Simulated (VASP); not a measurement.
# CoSi (P2_12_12_1) in VASP: a series of runs

CoSi is run at these levels: PBEsol; tasks: single point.

All numbers are computed with VASP 6.6.1; they aren't measurements. Logs are shortened: lines on timing, memory, paths and dates and some standing lists are left out, and cuts for length are marked.

## (1) The cell of the first run

Symmetry: P2_12_12_1, No. 19, orthorhombic system. Conventional cell: a = 4.221 Å, b = 4.386 Å, c = 4.550 Å, α = 90.00°, β = 90.00°, γ = 90.00°. Co (site symmetry 1) has 7 Si at 2.24 to 2.47 Å and 6 Co at 2.64 to 2.74 Å within 3.0 Å. Within 3.0 Å of Si (site symmetry 1) lie 7 Co at 2.24 to 2.47 Å and 6 Si at 2.66 to 2.76 Å.

## (2) Single point, PBEsol (strain -0.0375 x Voigt [1, -1, 0, 0, 0, 0])

File INCAR:

```
ALGO = Fast
EDIFF = 1E-7
ENCUT = 520
GGA = PS
ISIF = 2
ISMEAR = 0
LASPH = T
LCHARG = T
LELF = T
LREAL = F
LVHAR = T
LWAVE = F
NBANDS = 36
NELM = 80
PREC = Accurate
SIGMA = 0.15
```

File KPOINTS:

```
k-points
0
Gamma
  10 10 10
```

File POSCAR:

```
CoSi
1.0
    4.2213570654      0.0000000000      0.0000000000
    0.0000000000      4.5502939796      0.0000000000
    0.0000000000      0.0000000000      4.3858255225
Co Si
4 4
Direct
    0.1456446743      0.1456446743      0.1456446743
    0.3543553257      0.8543553257      0.6456446743
    0.6456446743      0.3543553257      0.8543553257
    0.8543553257      0.6456446743      0.3543553257
    0.8433288496      0.8433288496      0.8433288496
    0.6566711504      0.1566711504      0.3433288496
    0.3433288496      0.6566711504      0.1566711504
    0.1566711504      0.3433288496      0.6566711504
```

Potentials or basis: VASP PAW PBE potentials, release 64 (Co, Si).

Command:

```bash
> cat potpaw_PBE.64/Co/POTCAR potpaw_PBE.64/Si/POTCAR > POTCAR
> mpirun -np 1 vasp_std > vasp.out
```

OUTCAR:

```text
EDIFF = 1E-7
   ENCUT = 520
   GGA = PS
   ISIF = 2
   ISMEAR = 0
   LASPH = T
   LREAL = F
   NELM = 80
   PREC = Accurate

 ion  position               nearest neighbor table
   1  0.146  0.146  0.146-   6 2.24   5 2.30   6 2.33   8 2.33   7 2.38   8 2.42   7 2.47   3 2.64
                             3 2.64   2 2.71   2 2.71   4 2.74   4 2.74
   2  0.354  0.854  0.646-   5 2.24   6 2.30   5 2.33   7 2.33   8 2.38   7 2.42   8 2.47   4 2.64
                             4 2.64   1 2.71   1 2.71   3 2.74   3 2.74
   3  0.646  0.354  0.854-   8 2.24   7 2.30   8 2.33   6 2.33   5 2.38   6 2.42   5 2.47   1 2.64
                             1 2.64   4 2.71   4 2.71   2 2.74   2 2.74
   4  0.854  0.646  0.354-   7 2.24   8 2.30   7 2.33   5 2.33   6 2.38   5 2.42   6 2.47   2 2.64
                             2 2.64   3 2.71   3 2.71   1 2.74   1 2.74
   5  0.843  0.843  0.843-   2 2.24   1 2.30   2 2.33   4 2.33   3 2.38   4 2.42   3 2.47   7 2.66
                             7 2.66   6 2.73   6 2.73   8 2.76   8 2.76
   6  0.657  0.157  0.343-   1 2.24   2 2.30   1 2.33   3 2.33   4 2.38   3 2.42   4 2.47   8 2.66
                             8 2.66   5 2.73   5 2.73   7 2.76   7 2.76
   7  0.343  0.657  0.157-   4 2.24   3 2.30   4 2.33   2 2.33   1 2.38   2 2.42   1 2.47   5 2.66
                             5 2.66   8 2.73   8 2.73   6 2.76   6 2.76
   8  0.157  0.343  0.657-   3 2.24   4 2.30   3 2.33   1 2.33   2 2.38   1 2.42   2 2.47   6 2.66
                             6 2.66   7 2.73   7 2.73   5 2.76   5 2.76

  LATTYP: Found a simple orthorhombic cell.
 ALAT       =     4.2213570654
 B/A-ratio  =     1.0389610390
 C/A-ratio  =     1.0779220779

  Lattice vectors:

 A1 = (  -4.2213570654,   0.0000000000,   0.0000000000)
 A2 = (   0.0000000000,   0.0000000000,   4.3858255225)
 A3 = (   0.0000000000,   4.5502939796,   0.0000000000)

Analysis of symmetry for initial positions (statically):
=====================================================================
 Subroutine PRICEL returns:
 Original cell was already a primitive cell.

 Routine SETGRP: Setting up the symmetry group for a
 simple orthorhombic supercell.

 Subroutine GETGRP returns: Found  4 space group operations
 (whereof  1 operations were pure point group operations)
 out of a pool of  8 trial point group operations.

The static configuration has the point symmetry C_1 .
 The point group associated with its full space group is D_2 .

Analysis of symmetry for dynamics (positions and initial velocities):
=====================================================================
 Subroutine PRICEL returns:
 Original cell was already a primitive cell.

 Routine SETGRP: Setting up the symmetry group for a
 simple orthorhombic supercell.

 Subroutine GETGRP returns: Found  4 space group operations
 (whereof  1 operations were pure point group operations)
 out of a pool of  8 trial point group operations.

The dynamic configuration has the point symmetry C_1 .
 The point group associated with its full space group is D_2 .

 Subroutine INISYM returns: Found  4 space group operations
 (whereof  1 operations are pure point group operations),
 and found     1 'primitive' translations

----------------------------------------------------------------------------------------

                                     Primitive cell

  volume of cell :      84.2448

  direct lattice vectors                    reciprocal lattice vectors
     4.221357065  0.000000000  0.000000000     0.236890645  0.000000000  0.000000000
     0.000000000  4.550293980  0.000000000     0.000000000  0.219766020  0.000000000
     0.000000000  0.000000000  4.385825523     0.000000000  0.000000000  0.228007246

  length of vectors
     4.221357065  4.550293980  4.385825523     0.236890645  0.219766020  0.228007246

  position of ions in fractional coordinates (direct lattice)
     0.145644674  0.145644674  0.145644674
     0.354355326  0.854355326  0.645644674
     0.645644674  0.354355326  0.854355326
     0.854355326  0.645644674  0.354355326
     0.843328850  0.843328850  0.843328850
     0.656671150  0.156671150  0.343328850
     0.343328850  0.656671150  0.156671150
     0.156671150  0.343328850  0.656671150

  ion indices of the primitive-cell ions
   primitive index   ion index
                 1           1
                 2           2
                 3           3
                 4           4
                 5           5
                 6           6
                 7           7
                 8           8

----------------------------------------------------------------------------------------

 KPOINTS: k-points

Automatic generation of k-mesh.
 Grid dimensions read from file:
 generate k-points for:   10   10   10

 Generating k-lattice:

  Cartesian coordinates                     Fractional coordinates (reciprocal lattice)
     0.023689065  0.000000000  0.000000000     0.100000000  0.000000000  0.000000000
     0.000000000  0.021976602  0.000000000     0.000000000  0.100000000  0.000000000
     0.000000000  0.000000000  0.022800725     0.000000000  0.000000000  0.100000000

  Length of vectors
     0.023689065  0.021976602  0.022800725

  Shift w.r.t. Gamma in fractional coordinates (k-lattice)
     0.000000000  0.000000000  0.000000000

 Subroutine IBZKPT returns following result:
 ===========================================

 Found    216 irreducible k-points:

 Following reciprocal coordinates:
            Coordinates               Weight
  0.000000  0.000000  0.000000      1.000000
  0.100000  0.000000  0.000000      2.000000
  0.200000  0.000000  0.000000      2.000000
  0.300000  0.000000  0.000000      2.000000
  0.400000  0.000000  0.000000      2.000000
  0.500000  0.000000  0.000000      1.000000
[... 16 lines left out ...]
  0.400000  0.300000  0.000000      4.000000
  0.500000  0.300000  0.000000      2.000000
 [... further k-points ...]
   k-points           NKPTS =    216   k-points in BZ     NKDIM =    216   number of bands    NBANDS=     36
   number of dos      NEDOS =    301   number of ions     NIONS =      8
   total plane-waves  NPLWV =  41472
   dimension x,y,z NGX =    32 NGY =   36 NGZ =   36
   dimension x,y,z NGXF=    64 NGYF=   72 NGZF=   72
   ions per type =               4   4
   NGX,Y,Z   is equivalent  to a cutoff of  12.60, 13.15, 13.65 a.u.
   NGXF,Y,Z  is equivalent  to a cutoff of  25.20, 26.31, 27.29 a.u.
 SYSTEM =  unknown system
   PREC   = accura    normal or accurate (medium, high low for compatibility)
   ISTART =      0    job   : 0-new  1-cont  2-samecut
   ICHARG =      2    charge: 1-file 2-atom 10-const
   ISPIN  =      1    spin polarized calculation?
   LNONCOLLINEAR =      F non collinear calculations
   LSORBIT =      F    spin-orbit coupling
   LASPH  =      T    aspherical Exc in radial PAW
   ENCUT  =  520.0 eV  38.22 Ry    6.18 a.u.   7.85  8.46  8.15*2*pi/ulx,y,z
   NELM   =     80;   NELMIN=  2; NELMDL= -5     # of ELM steps
   EDIFF  = 0.1E-06   stopping-criterion for ELM
   LREAL  =      F    real-space projection
   EDIFFG = 0.1E-05   stopping-criterion for IOM
   NSW    =      0    number of steps for IOM
   IBRION =     -1    ionic relax: 0-MD 1-quasi-New 2-CG
   NFREE  =      0    steps in history (QN), initial steepest desc. (CG)
   ISIF   =      2    stress and relaxation
   ISYM   =      2    0-nonsym 1-usesym 2-fastsym
   POTIM  = 0.5000    time-step for ionic-motion
   TEBEG  =    0.0;   TEEND  =   0.0 temperature during run
   PSTRESS=    0.0 pullay stress
   NELECT =      52.0000    total number of electrons
   NUPDOWN=      -1.0000    fix difference up-down
   EMIN   =  10.00;   EMAX   =-10.00  energy-range for DOS
   EFERMI =   0.00;   METHOD = LEGACY
   ISMEAR =     0;   SIGMA  =   0.15  broadening in eV -4-tet -1-fermi 0-gaus
   EFERMI_NEDOS =   21; number of points for ismear=-14 and -15
   IALGO  =     68    algorithm
   IMIX   =      4    mixing-type and parameters
     AMIX     =   0.40;   BMIX     =  1.00
     AMIX_MAG =   1.60;   BMIX_MAG =  1.00
  volume/ion in A,a.u.               =      10.53        71.06
  Fermi-wavevector in a.u.,A,eV,Ry     =   1.393889  2.634069 26.435135  1.942928
  Thomas-Fermi vector in A             =   2.517492
   LORBIT       =      0    0 simple, 1 ext, 2 COOP (PROOUT), +10 PAW based schemes
   GGA     = PS    functional components
   LHFCALC =     F    Hartree Fock is set to
   AEXX    =    0.0000 exact exchange contribution
   IVDW    =     0    specifies the selected vdW correction
   LEPSILON=     F    determine dielectric tensor
   LRPA    =     F    only Hartree local field effects (RPA)
 non-spin polarized calculation
 RMM-DIIS sequential band-by-band and
 Gauss-broadening in eV      SIGMA  =   0.15
  energy-cutoff  :      520.00
  volume of cell :       84.24
 maximum number of plane-waves:      2296
 NGX is ok and might be reduce to    32
   NGX = 15   NGY = 17   NGZ = 17

 number of electron      51.9999999 magnetization

 Free energy of the ion-electron system (eV)
  ---------------------------------------------------
  ext. energy  EPLUGINS =         0.00000000
  ---------------------------------------------------
  free energy    TOTEN  =       -59.63737567 eV

  energy without entropy =      -59.62058999  energy(sigma->0) =      -59.62898283

 E-fermi :  12.5190     XC(G=0): -13.1341

 val. band max:       12.5060567683   @ k =   0.5000   0.4000   0.4000
 cond. band min:      12.5403062696   @ k =   0.4000   0.4000   0.5000
 fundamental gap:      0.0342495012
 Fermi energy:        12.5189520961

 k-point     1 :       0.0000    0.0000    0.0000
  band No.  band energies     occupation
      1      -1.4434      2.00000
      2       3.8376      2.00000
      3       4.2488      2.00000
      4       4.3611      2.00000
      5       6.7769      2.00000
      6       6.7797      2.00000
[... 28 lines left out ...]
     35      16.3346      0.00000
     36      17.5388      0.00000

 k-point     2 :       0.1000    0.0000    0.0000
  band No.  band energies     occupation
      1      -1.3605      2.00000
      2       3.7653      2.00000
      3       3.8933      2.00000
      4       4.7061      2.00000
      5       6.4253      2.00000
      6       6.8378      2.00000
[... 28 lines left out ...]
     35      16.6492      0.00000
     36      17.9027      0.00000

 k-point     3 :       0.2000    0.0000    0.0000
  band No.  band energies     occupation
      1      -1.1135      2.00000
      2       3.0382      2.00000
      3       4.0581      2.00000
      4       5.0607      2.00000
      5       6.1514      2.00000
      6       6.9898      2.00000
[... 28 lines left out ...]
     35      17.1965      0.00000
     36      17.8228      0.00000

 k-point     4 :       0.3000    0.0000    0.0000
  band No.  band energies     occupation
      1      -0.7077      2.00000
      2       2.1900      2.00000
      3       4.3237      2.00000
      4       5.3903      2.00000
      5       6.0105      2.00000
      6       7.1061      2.00000
[... 28 lines left out ...]
     35      17.1845      0.00000
     36      18.4047      0.00000

 k-point     5 :       0.4000    0.0000    0.0000
  band No.  band energies     occupation
      1      -0.1528      2.00000
      2       1.3307      2.00000
      3       4.6735      2.00000
      4       5.4197      2.00000
      5       6.1018      2.00000
      6       6.8899      2.00000
[... 655 lines left out ...]
 k-point    22 :       0.3000    0.3000    0.0000
  band No.  band energies     occupation
      1      -0.0997      2.00000
      2       2.1172      2.00000
      3       3.1739      2.00000
      4       4.9153      2.00000
      5       6.4222      2.00000
      6       6.6144      2.00000
[... 28 lines left out ...]
     35      16.9017      0.00000
     36      17.8322      0.00000

 k-point    23 :       0.4000    0.3000    0.0000
  band No.  band energies     occupation
      1       0.4343      2.00000
      2       1.7669      2.00000
      3       3.1455      2.00000
      4       4.2581      2.00000
      5       6.7730      2.00000
      6       6.8473      2.00000
[... 28 lines left out ...]
     35      17.7932      0.00000
     36      19.0886      0.00000

 k-point    24 :       0.5000    0.3000    0.0000
  band No.  band energies     occupation
      1       1.0827      2.00000
      2       1.0827      2.00000
      3       3.6272      2.00000
      4       3.6272      2.00000
      5       7.0378      2.00000
      6       7.0378      2.00000
[... 28 lines left out ...]
     35      19.1552      0.00000
     36      19.1552      0.00000

 [... further k-points ...]

------------------------ aborting loop because EDIFF is reached ----------------------------------------

  FORCE on cell =-STRESS in cart. coord.  units (eV):
  Direction    XX          YY          ZZ          XY          YZ          ZX
  --------------------------------------------------------------------------------------
  -------------------------------------------------------------------------------------
  Total        6.4123854     -4.0611487      0.3067030      0.0000000      0.0000000      0.0000000
  in kB      121.9515435    -77.2354311      5.8329168      0.0000000      0.0000000      0.0000000
  external PRESSURE =      16.8496764 kB  Pullay stress =       0.0000000 kB

 VOLUME and BASIS-vectors are now :
 -----------------------------------------------------------------------------
  energy-cutoff  :      520.00
  volume of cell :       84.24
      direct lattice vectors                 reciprocal lattice vectors
     4.221357065  0.000000000  0.000000000     0.236890645  0.000000000  0.000000000
     0.000000000  4.550293980  0.000000000     0.000000000  0.219766020  0.000000000
     0.000000000  0.000000000  4.385825523     0.000000000  0.000000000  0.228007246

 POSITION                                       TOTAL-FORCE (eV/Angst)
 -----------------------------------------------------------------------------------
      0.61482      0.66273      0.63877         0.077843     -0.093936     -0.020154
      1.49586      3.88757      2.83168        -0.077843      0.093936     -0.020154
      2.72550      1.61242      3.74705         0.077843      0.093936      0.020154
      3.60654      2.93787      1.55414        -0.077843     -0.093936      0.020154
      3.55999      3.83739      3.69869         0.088092     -0.081192      0.096803
      2.77204      0.71290      1.50578        -0.088092      0.081192      0.096803
      1.44931      2.98805      0.68713         0.088092      0.081192     -0.096803
      0.66136      1.56225      2.88005        -0.088092     -0.081192     -0.096803
 -----------------------------------------------------------------------------------
    total drift:                               -0.000000      0.000000      0.000000

  FREE ENERGIE OF THE ION-ELECTRON SYSTEM (eV)
  ---------------------------------------------------
  free  energy   TOTEN  =       -59.6373756714 eV

  energy  without entropy=      -59.6205899921  energy(sigma->0) =      -59.62898283
```

Wall time 7.9 min (1 thread of Oxide Virtual Turin-like, shared host); peak memory 0.53 GiB.

Results:

* Free energy: -59.6374 eV
* Pressure: 1.7 GPa
* Largest force: 0.154 eV/Å
* Band gap on the k mesh: zero (bands 26 and 27 overlap by 0.24 eV)

Forces in eV/Å, atoms in the order of the input:
```
Co   0.078 -0.094 -0.020
Co  -0.078  0.094 -0.020
Co   0.078  0.094  0.020
Co  -0.078 -0.094  0.020
Si   0.088 -0.081  0.097
Si  -0.088  0.081  0.097
Si   0.088  0.081 -0.097
Si  -0.088 -0.081 -0.097
```

Caveat: the cell differs from its parent crystal (strain -0.0375 x Voigt [1, -1, 0, 0, 0, 0]); the stress differs along the axes, from -8 to 12 GPa; the PAW data sets were made with another functional, which shifts forces and pressure a little; the run has no spin polarisation. Spin polarisation is off, so any magnetic state and its effect on volume and gap are missing.

## (3) Single point, PBEsol (strain +0.1312 x Voigt [1, -1, 0, 0, 0, 0])

File INCAR:

```
SYSTEM = CoSi
  PREC = Accurate
  ENCUT = 520
  EDIFF = 1E-7
  ISMEAR = 0
  SIGMA = 0.15
  LREAL = .FALSE.
  LASPH = .TRUE.
  NELM = 60
  ALGO = Fast
  ISIF = 2
  LWAVE = .FALSE.
  LCHARG = .FALSE.
  GGA = PS
  NBANDS = 36
```

File KPOINTS:

```
Automatic mesh
0
G
  10 10 10
  0 0 0
```

Changes to POSCAR since step 2:

```diff
@@ -2,4 +2,4 @@
 1.0
-    4.2213570654      0.0000000000      0.0000000000
-    0.0000000000      4.5502939796      0.0000000000
+    4.9612458311      0.0000000000      0.0000000000
+    0.0000000000      3.8104052139      0.0000000000
     0.0000000000      0.0000000000      4.3858255225
```

Potentials or basis: VASP PAW PBE potentials, release 64 (Co, Si).

Command:

```bash
> cat potpaw_PBE.64/Co/POTCAR potpaw_PBE.64/Si/POTCAR > POTCAR
> mpirun -np 1 vasp_std > vasp.out
```

It took 21 min on 1 thread of Oxide Virtual Turin-like, shared host; peak memory 0.53 GiB.

It converged, with:

```
Free energy            : -57.4719 eV
Pressure               : 17.0 GPa
Largest force          : 0.767 eV/Å
Band gap on the k mesh : zero (bands 26 and 27 overlap by 0.61 eV)
```

Forces in eV/Å, atoms in the order of the input:
```
Co  -0.697  0.221 -0.213
Co   0.697 -0.221 -0.213
Co  -0.697 -0.221  0.213
Co   0.697  0.221  0.213
Si   0.584  0.422  0.264
Si  -0.584 -0.422  0.264
Si   0.584 -0.422 -0.264
Si  -0.584  0.422 -0.264
```

Stress tensor (GPa, compression positive):
```
-8.34  0.00  0.00
 0.00 55.55  0.00
 0.00  0.00  3.78
```

Levels at points of the mesh, in eV from the Fermi level:
```
           k point  band 24  band 25  band 26  band 27  band 28  band 29
(0.00, 0.00, 0.00)    -0.61    -0.42    -0.09    -0.05     2.16     2.44
(0.50, 0.00, 0.00)    -0.83    -0.23    -0.23     1.16     1.16     1.96
(0.00, 0.50, 0.00)    -1.18    -0.77    -0.77     0.82     0.82     1.24
(0.50, 0.50, 0.00)    -1.27    -0.23    -0.23     0.63     0.63     2.18
(0.00, 0.00, 0.50)    -0.75    -0.59    -0.59     0.31     0.31     2.48
(0.50, 0.00, 0.50)    -0.93     0.23     0.23     1.08     1.08     2.26
(0.00, 0.50, 0.50)    -1.60    -0.30    -0.30     0.08     0.08     1.46
(0.50, 0.50, 0.50)    -1.25    -0.38    -0.38    -0.38    -0.38     4.09
```

Caveat: the cell differs from its parent crystal (strain +0.1312 x Voigt [1, -1, 0, 0, 0, 0]); the stress differs along the axes, from -8 to 56 GPa; the PAW data sets were made with another functional, which shifts forces and pressure a little; the run has no spin polarisation.

[end of part 1 of 2]

The gap in the log of VASP goes by the Fermi energy; the results here count the filled bands.